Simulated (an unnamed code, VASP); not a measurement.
**ZrGa3 in VASP and in the unnamed code**

File INCAR:

```
PREC = Accurate ; ENCUT = 520
EDIFF = 1E-6 ; ISMEAR = -1
SIGMA = 0.03 ; LREAL = F
LASPH = T ; NELM = 60
ALGO = Normal ; ISIF = 2
LWAVE = F ; LCHARG = F
NBANDS = 34
```

The input KPOINTS:

```
Automatic mesh
0
Gamma
  12 12 12
```

POSCAR

```
ZrGa3
1.0
   -1.9855000000      1.9855000000      4.4081450000
    1.9855000000     -1.9855000000      4.4081450000
    1.9855000000      1.9855000000     -4.4081450000
Zr Ga
1 3
Direct
    0.0000000000      0.0000000000      0.0000000000
    0.5000000000      0.5000000000      0.0000000000
    0.7500000000      0.2500000000      0.5000000000
    0.2500000000      0.7500000000      0.5000000000
```

Input for the unnamed code:

```yaml
crystal:
  lattice:
    - [-1.9855, 1.9855, 4.408145]
    - [1.9855, -1.9855, 4.408145]
    - [1.9855, 1.9855, -4.408145]
  atoms:
    - { symbol: Zr, position: [0.0, 0.0, 0.0] }
    - { symbol: Ga, position: [0.5, 0.5, 0.0] }
    - { symbol: Ga, position: [0.75, 0.25, 0.5] }
    - { symbol: Ga, position: [0.25, 0.75, 0.5] }
kpoints:
  mp_grid: { grid: [12, 12, 12] }
  band_path:
    path:
      - [0.0, 0.0, 0.0]
      - [0.0, 0.0, 0.5]
      - [0.25, 0.25, 0.25]
      - [0.0, 0.5, 0.0]
      - [0.0, 0.0, 0.0]
      - [0.5, 0.5, -0.5]
      - [0.3007186924, 0.6992813076, -0.3007186924]
      - [-0.3007186924, 0.3007186924, 0.3007186924]
      - [0.0, 0.0, 0.0]
    npoints: 5
scf:
  occupations: { method: fermi_dirac, width: 0.03 }
hamiltonian:
  xc: lda
  pseudopotentials: { kind: all_electron, lapw: { basis_error: 0.001 } }
output:
  forces: true
  stress: true
  eigenvalues: true
```

Change from the starting cell: zz strain of +1 %.

Alike in both runs: task single point; functional LDA; k mesh 12 × 12 × 12; occupations fermi-dirac, width 0.03 eV; no spin polarisation.

```csv
,VASP,unnamed code
version,VASP 6.6.1,unnamed code
potentials or method,"VASP PAW LDA potentials, release 64 (Zr_sv, Ga_d), cutoff 520 eV","all-electron LAPW, scalar-relativistic"
```

VASP gave:

```
pressure (GPa)                                                : -6.0
traceless stress, the component that is largest in VASP (GPa) : 5.36
```

Question: Estimate the unnamed code's values.

Answer: Pressure (GPa): -6.3; traceless stress, the component that is largest in VASP (GPa): 5.38.

LDA's correlation is that of Perdew and Zunger in VASP and of Perdew and Wang (1992) in the unnamed code. The unnamed code ran all-electron here, and VASP with PAW potentials.

Run times:

- unnamed code: 80 s of wall time on 1 thread of an Intel Xeon 6975P-C (Granite Rapids), started by `dft run input.yaml --threads 1 --pin off --max-ram 4096MiB --backend cpu --events-out ev --progress --plain --runs-dir out`.

Each time is that of a single run on a shared host, so it is rough. A run may also have computed things that aren't shown. The unnamed code was a development build.
